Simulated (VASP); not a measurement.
# CoH2Pd (R-3m) in VASP: single point with PBE

Aim: the single point of CoH2Pd with PBE.

Everything below comes from runs of VASP 6.6.1. Logs are shortened: lines on timing, memory, paths and dates and some standing lists are left out, and cuts for length are marked.

## (1) The cell of the first run

It takes space group R-3m (No. 166, trigonal). Conventional cell: a = 2.801 Å, b = 2.801 Å, c = 17.602 Å, α = 90.00°, β = 90.00°, γ = 120.00°. Pd (site symmetry -3m) has 2 H at 1.97 Å within 2.6 Å. Co (site symmetry -3m) has 6 H at 1.88 Å within 2.5 Å. Within 2.6 Å of H (site symmetry 3m) lie 3 Co at 1.88 Å and 1 Pd at 1.97 Å and 3 H at 2.51 Å.

## (2) Single point, PBE

The input, POSCAR:

```
CoH2Pd
1.0
    1.4003530000      2.4254810000      0.0000000000
   -1.4003530000      2.4254810000      0.0000000000
    0.0000000000     -1.6169870000      5.8672090000
Pd Co H
1 1 2
Direct
    0.0000000000      0.0000000000      0.0000000000
    0.5000000000      0.5000000000      0.5000000000
    0.1121500000      0.1121500000      0.3364500000
    0.8878500000      0.8878500000      0.6635500000
```

The input, INCAR.step1:

```
PREC = Accurate ; ENCUT = 520
EDIFF = 1E-6 ; ISMEAR = -1
SIGMA = 0.0176 ; LREAL = F
LASPH = T ; NELM = 100
ALGO = Normal ; ISIF = 2
LWAVE = F ; LCHARG = T
LMAXMIX = 4 ; GGA = PE
NBANDS = 18
```

The input, KPOINTS.step1:

```
Automatic mesh
0
Gamma
  10 10 10
```

The input, INCAR.step2:

```
PREC = Accurate ; ENCUT = 520
EDIFF = 1E-6 ; ISMEAR = -5
SIGMA = 0.0176 ; LREAL = F
LASPH = T ; NELM = 100
ALGO = Normal ; ISIF = 2
LWAVE = F ; LCHARG = F
LMAXMIX = 4 ; GGA = PE
LORBIT = 11 ; NEDOS = 2001
ICHARG = 11
```

The input, KPOINTS.step2:

```
Automatic mesh
0
Gamma
  15 15 15
```

Potentials or basis: VASP PAW PBE potentials, release 64 (Pd, Co, H).

Launch:

```bash
$ cat potpaw_PBE.64/Pd/POTCAR potpaw_PBE.64/Co/POTCAR potpaw_PBE.64/H/POTCAR > POTCAR
$ cp INCAR.step1 INCAR
$ cp KPOINTS.step1 KPOINTS
$ mpirun -np 1 vasp_std > vasp.out
$ cp INCAR.step2 INCAR
$ cp KPOINTS.step2 KPOINTS
$ mpirun -np 1 vasp_std > vasp.out
```

OUTCAR:

```text
PREC = Accurate
   ENCUT = 520
   EDIFF = 1E-6
   ISMEAR = -5
   LREAL = F
   LASPH = T
   NELM = 100
   ISIF = 2
   GGA = PE
   LORBIT = 11
   ICHARG = 11

 ion  position               nearest neighbor table
   1  0.000  0.000  0.000-   3 1.97   4 1.97
   2  0.500  0.500  0.500-   3 1.88   4 1.88   3 1.88   3 1.88   4 1.88   4 1.88
   3  0.112  0.112  0.336-   2 1.88   2 1.88   2 1.88   1 1.97
   4  0.888  0.888  0.664-   2 1.88   2 1.88   2 1.88   1 1.97

  LATTYP: Found a trigonal (rhomboedric) cell.
 ALAT       =     6.0859504206
 COS(alpha) =     0.8941116386

  Lattice vectors:

 A1 = (   1.4003530000,   0.8084940000,   5.8672090000)
 A2 = (  -1.4003530000,   0.8084940000,   5.8672090000)
 A3 = (   0.0000000000,  -1.6169870000,   5.8672090000)

Analysis of symmetry for initial positions (statically):
=====================================================================
 Subroutine PRICEL returns:
 Original cell was already a primitive cell.

 Routine SETGRP: Setting up the symmetry group for a
 trigonal (rhombohedral) supercell.

 Subroutine GETGRP returns: Found 12 space group operations
 (whereof 12 operations were pure point group operations)
 out of a pool of 12 trial point group operations.

The static configuration has the point symmetry D_3d.

Analysis of symmetry for dynamics (positions and initial velocities):
=====================================================================
 Subroutine PRICEL returns:
 Original cell was already a primitive cell.

 Routine SETGRP: Setting up the symmetry group for a
 trigonal (rhombohedral) supercell.

 Subroutine GETGRP returns: Found 12 space group operations
 (whereof 12 operations were pure point group operations)
 out of a pool of 12 trial point group operations.

The dynamic configuration has the point symmetry D_3d.

 Subroutine INISYM returns: Found 12 space group operations
 (whereof 12 operations are pure point group operations),
 and found     1 'primitive' translations

----------------------------------------------------------------------------------------

                                     Primitive cell

  volume of cell :      39.8563

  direct lattice vectors                    reciprocal lattice vectors
     1.400353000  2.425481000  0.000000000     0.357052829  0.206144678  0.056812918
    -1.400353000  2.425481000  0.000000000    -0.357052829  0.206144678  0.056812918
[... 112 lines left out ...]
  volume/ion in A,a.u.               =       9.96        67.24
  Fermi-wavevector in a.u.,A,eV,Ry     =   1.322256  2.498702 23.787902  1.748361
  Thomas-Fermi vector in A             =   2.451951
   LORBIT       =     11    0 simple, 1 ext, 2 COOP (PROOUT), +10 PAW based schemes
   GGA     = PE    functional components
   LHFCALC =     F    Hartree Fock is set to
   AEXX    =    0.0000 exact exchange contribution
   IVDW    =     0    specifies the selected vdW correction
   LEPSILON=     F    determine dielectric tensor
   LRPA    =     F    only Hartree local field effects (RPA)
 non-spin polarized calculation
 Fermi weights with tetrahedron method with Bloechl corrections
  energy-cutoff  :      520.00
  volume of cell :       39.86
 maximum number of plane-waves:      1086
 NGX is ok and might be reduce to    24

 number of electron      21.0000002 magnetization

 Free energy of the ion-electron system (eV)
  ---------------------------------------------------
  ext. energy  EPLUGINS =         0.00000000
  ---------------------------------------------------
  free energy    TOTEN  =       -17.99232763 eV

  energy without entropy =      -17.99232763  energy(sigma->0) =      -17.99232763

 E-fermi :   5.4986     XC(G=0): -11.4231

 val. band max:        5.5121973681   @ k =   0.4667   0.0667   0.0667
 cond. band min:       5.4880044165   @ k =  -0.3333  -0.4000   0.1333
 fundamental gap:     -0.0241929516
 Fermi energy:         5.4986072994

 k-point     1 :       0.0000    0.0000    0.0000
  band No.  band energies     occupation
      1      -3.4288      2.00000
      2       0.8482      2.00000
      3       1.0918      2.00000
      4       3.3207      2.00000
      5       3.4162      2.00000
      6       3.4162      2.00000
      7       4.3084      2.00000
      8       4.3084      2.00000
      9       4.8833      2.00000
     10       4.8833      2.00000
     11       5.4583      2.00000
     12       5.4583      2.64552
     13       6.7464      0.00000
     14      13.5056      0.00000
[... 377 lines left out ...]
      1      -2.6691      2.00000
      2       0.7386      2.00000
      3       1.8587      2.00000
      4       3.1048      2.00000
      5       3.6950      2.00000
      6       3.8558      2.00000
      7       4.0237      2.00000
      8       4.5501      2.00000
      9       4.6027      2.00000
     10       4.8212      2.00000
     11       5.3845      2.00000
     12       5.7507      0.00000
     13       7.1385      0.00000
     14      14.1973      0.00000

 [... further k-points ...]

------------------------ aborting loop because EDIFF is reached ----------------------------------------

  FORCE on cell =-STRESS in cart. coord.  units (eV):
  Direction    XX          YY          ZZ          XY          YZ          ZX
  --------------------------------------------------------------------------------------
  -------------------------------------------------------------------------------------
  Total       -4.8781534     -4.8781472     -6.1896457      0.0000000     -0.0000004     -0.0000000
  in kB     -196.0961549   -196.0959051   -248.8166368      0.0000000     -0.0000141     -0.0000000
  external PRESSURE =    -213.6695656 kB  Pullay stress =       0.0000000 kB

 VOLUME and BASIS-vectors are now :
 -----------------------------------------------------------------------------
  energy-cutoff  :      520.00
  volume of cell :       39.86
      direct lattice vectors                 reciprocal lattice vectors
     1.400353000  2.425481000  0.000000000     0.357052829  0.206144678  0.056812918
    -1.400353000  2.425481000  0.000000000    -0.357052829  0.206144678  0.056812918
     0.000000000 -1.616987000  5.867209000     0.000000000  0.000000000  0.170438790

 POSITION                                       TOTAL-FORCE (eV/Angst)
 -----------------------------------------------------------------------------------
      0.00000      0.00000      0.00000         0.000000     -0.000000      0.000000
      0.00000      1.61699      2.93360        -0.000000     -0.000000      0.000000
      0.00000      0.00000      1.97402         0.000000      0.000000      0.279484
      0.00000      3.23397      3.89319         0.000000     -0.000000     -0.279484
 -----------------------------------------------------------------------------------
    total drift:                               -0.000000      0.000000      0.000000

  FREE ENERGIE OF THE ION-ELECTRON SYSTEM (eV)
  ---------------------------------------------------
  free  energy   TOTEN  =       -17.9923276260 eV

  energy  without entropy=      -17.9923276260  energy(sigma->0) =      -17.99232763

 total charge

# of ion       s       p       d       tot
------------------------------------------
    1        0.390   0.330   8.520   9.239
    2        0.309   0.346   7.323   7.978
    3        0.483   0.019   0.000   0.502
    4        0.483   0.019   0.000   0.502
--------------------------------------------------
tot          1.663   0.714  15.843  18.221
```

OSZICAR.step1:

```text
N       E                     dE             d eps       ncg     rms          rms(c)
DAV:   1     0.106731952712E+03    0.10673E+03   -0.93411E+03  4184   0.118E+03
DAV:   2    -0.156844751510E+02   -0.12242E+03   -0.11350E+03  4250   0.248E+02
DAV:   3    -0.201726244867E+02   -0.44881E+01   -0.43963E+01  4938   0.579E+01
DAV:   4    -0.202313771898E+02   -0.58753E-01   -0.58706E-01  4842   0.581E+00
[... 11 lines left out ...]
DAV:  16    -0.179891630227E+02   -0.81823E-04   -0.27868E-04  6154   0.896E-02    0.182E-01
DAV:  17    -0.179890668408E+02    0.96182E-04   -0.43717E-04  5464   0.825E-02    0.368E-02
DAV:  18    -0.179890633140E+02    0.35268E-05   -0.48557E-05  4140   0.334E-02    0.214E-02
DAV:  19    -0.179890620651E+02    0.12489E-05   -0.26571E-06  2264   0.117E-02    0.815E-03
DAV:  20    -0.179890618054E+02    0.25975E-06   -0.17368E-06  2154   0.460E-03
   1 F= -.17989062E+02 E0= -.17984065E+02  d E =-.999327E-02
```

Wall time 4.5 min (1 thread of AMD EPYC 7R43 (Zen 3), shared host); peak memory 0.32 GiB.

Results:

- Valence electrons inside the program's atomic spheres: Pd 9.24; Co 7.98; H 0.50

Caveat: the run has no spin polarisation; tetrahedron occupations give inexact forces and stress in metals.
